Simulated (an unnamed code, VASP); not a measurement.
## One calculation of CaSn3N2, two programs

INCAR

```
SYSTEM = CaSn3N2
ALGO = Normal
EDIFF = 1E-6
EDIFFG = -0.01
ENCUT = 600
GGA = PE
IBRION = 2
ISIF = 3
ISMEAR = 0
LASPH = .True.
LCHARG = .False.
LREAL = .False.
LWAVE = .False.
NELM = 60
NSW = 100
PREC = Accurate
SIGMA = 0.1
```

The input KPOINTS:

```
k-points
0
Gamma
  6 6 12
  0 0 0
```

File POSCAR:

```
CaSn3N2
1.0
    6.3645817357      0.0000000000      0.0000000000
   -3.1822908678      5.5118894675      0.0000000000
    0.0000000000      0.0000000000      3.3755908080
Ca Sn N
1 3 2
Direct
    0.0000000000      0.0000000000      0.5000000000
    0.0000000000      0.5000000000      0.0000000000
    0.5000000000      0.0000000000      0.0000000000
    0.5000000000      0.5000000000      0.0000000000
    0.3333333333      0.6666666667      0.5000000000
    0.6666666667      0.3333333333      0.5000000000
```

Input for the unnamed code:

```yaml
crystal:
  lattice:
    - [6.3645817357, 0.0, 0.0]
    - [-3.1822908678, 5.5118894675, 0.0]
    - [0.0, 0.0, 3.375590808]
  atoms:
    - { symbol: Ca, position: [0.0, 0.0, 0.5] }
    - { symbol: Sn, position: [0.0, 0.5, 0.0] }
    - { symbol: Sn, position: [0.5, 0.0, 0.0] }
    - { symbol: Sn, position: [0.5, 0.5, 0.0] }
    - { symbol: "N", position: [0.3333333333, 0.6666666667, 0.5] }
    - { symbol: "N", position: [0.6666666667, 0.3333333333, 0.5] }
basis:
  ecutwfc: 420
kpoints:
  mp_grid: { grid: [6, 6, 12] }
hamiltonian:
  xc: pbe
scf:
  occupations: { method: gaussian, width: 0.1 }
output:
  forces: true
  stress: true
  eigenvalues: true
relax:
  adjacent_minimum: "off"
  f_tol: 0.01
  max_steps: 80
  cell: { stress_tol: 0.05 }
```

Change from the starting cell: species swapped into the ScB2Ir3 type (P6/mmm, No. 191).

Alike in both runs: task relaxation of cell and atoms; functional PBE; k mesh 6 × 6 × 12; occupations gaussian, width 0.1 eV; no spin polarisation.

|  | VASP | unnamed code |
| --- | --- | --- |
| version | VASP 6.6.1 | unnamed code |
| potentials or method | VASP PAW PBE potentials, release 64 (Ca_sv, Sn_d, N) | scalar-relativistic, plane waves, PAW |
| plane-wave cutoff (eV) | 600 | 420 |
| valence electrons in the cell | 62 | 62 |

|  | VASP | unnamed code | unnamed code less VASP |
| --- | --- | --- | --- |
| gap on the k mesh at the Fermi level, each at its own relaxed structure (eV) | none | none | - |
| relaxed volume (Å³/atom) | 19.74 | 19.74 | 0.000 |
| relaxed length of the cell vector where the two differ most in proportion (Å) | 3.412 | 3.411 | -0.0011 |

A gap of «none» marks a metal or a gap that the smearing closes.

Cost of the runs:

|  | unnamed code | VASP |
| --- | --- | --- |
| wall time | 44 s | not given |
| run on | 1 thread | 1 core |
| processor | Arm Neoverse V2 | AMD EPYC 9R45 (Zen 5) |
| launch command | `dft run input.yaml --threads 1 --pin off --max-ram 2560MiB --backend cpu --events-out ev --progress --plain --runs-dir out` | `mpirun -np 1 vasp_std > vasp.out` |

Each time is that of a single run on a shared host, so it is rough. The unnamed code's time covers its whole relaxation, of 4 steps. The unnamed code was a development build. These times show the scale of the cost.
